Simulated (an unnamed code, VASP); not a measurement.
## One calculation of SnO2, two programs

Contents of INCAR:

```
  ALGO = Normal
  EDIFF = 1E-6
  ENCUT = 520
  ISIF = 2
  ISMEAR = 0
  LASPH = T
  LCHARG = F
  LREAL = F
  LWAVE = F
  NBANDS = 35
  NELM = 60
  PREC = Accurate
  SIGMA = 0.05
```

File KPOINTS:

```
k-points
0
Gamma
  6 6 8
```

File POSCAR:

```
SnO2
1.0
    4.7201335122      0.0000000000      0.0000000000
    0.0000000000      4.7206343096      0.0000000000
    0.0000000000      0.0000000000      3.1888226875
Sn O
2 4
Direct
    0.4934944068      0.4924863052      0.5000000000
    0.0065189374     -0.0075252158      0.0000000000
    0.2953604978      0.3206493444      0.0000000000
    0.8434497173      0.2351438013      0.5000000000
    0.2045899962      0.8206067314      0.5000000000
    0.6565007767      0.7351864143      0.0000000000
```

Input for the unnamed code:

```yaml
crystal:
  lattice:
    - [4.7201335122, 0.0, 0.0]
    - [0.0, 4.7206343096, 0.0]
    - [0.0, 0.0, 3.1888226875]
  atoms:
    - { symbol: Sn, position: [0.4934944068, 0.4924863052, 0.5] }
    - { symbol: Sn, position: [0.0065189374, -0.0075252158, 0.0] }
    - { symbol: O, position: [0.2953604978, 0.3206493444, 0.0] }
    - { symbol: O, position: [0.8434497173, 0.2351438013, 0.5] }
    - { symbol: O, position: [0.2045899962, 0.8206067314, 0.5] }
    - { symbol: O, position: [0.6565007767, 0.7351864143, 0.0] }
basis:
  ecutwfc: 520.0
kpoints:
  mp_grid: { grid: [6, 6, 8] }
hamiltonian:
  xc: lda
  pseudopotentials: { kind: paw, paw: { folder: soft_1 } }
scf:
  occupations: { method: gaussian, width: 0.05 }
output:
  forces: true
  stress: true
  eigenvalues: true
```

Change from the starting cell: mode 4 frozen in at +0.090 Å and mode 7 at -0.174 Å (largest displacements).

Alike in both runs: task single point; functional LDA; k mesh 6 × 6 × 8; occupations gaussian, width 0.05 eV; no spin polarisation.

```csv
,VASP,unnamed code
version,VASP 6.6.1,unnamed code
potentials or method,"VASP PAW LDA potentials, release 64 (Sn_d, O)","scalar-relativistic, plane waves, PAW"
plane-wave cutoff (eV),520,520
valence electrons in the cell,52,52
```

The unnamed code gave:

| Property | Result |
| --- | --- |
| gap on the k mesh at the Fermi level (eV) | 1.26 |
| least direct gap on the mesh (eV) | 1.26 |
| pressure (GPa) | -0.9 |
| traceless stress, the component that is largest in VASP (GPa) | -2.05 |
| rms of the force components (eV/Å) | 0.479 |

Question: Which values does VASP return?

Answer: gap on the k mesh at the Fermi level (eV): 1.28; least direct gap on the mesh (eV): 1.28; pressure (GPa): 0.5; traceless stress, the component that is largest in VASP (GPa): -2.27; rms of the force components (eV/Å): 0.483.

The unnamed code warns that its potentials were made for another functional, while VASP's fit it. LDA's correlation is that of Perdew and Zunger in VASP and of Perdew and Wang (1992) in the unnamed code. Atom by atom the forces differ by 0.018 eV/Å (rms over components).

Time and hardware:

|  | unnamed code | VASP |
| --- | --- | --- |
| wall time | 14 s | not given |
| run on | 2 threads | 1 core |
| processor | Intel Xeon Platinum 8375C (Ice Lake) | Intel Xeon 6975P-C |
| launch command | `dft run input.yaml --threads 2 --pin off --max-ram 4096MiB --backend cpu --events-out ev --progress --plain --runs-dir out` | `mpirun -np 1 vasp_std > vasp.out` |

Each run was timed once on a host shared with other jobs, which can slow it. A run may also have computed things that aren't shown. The unnamed code was a development build.
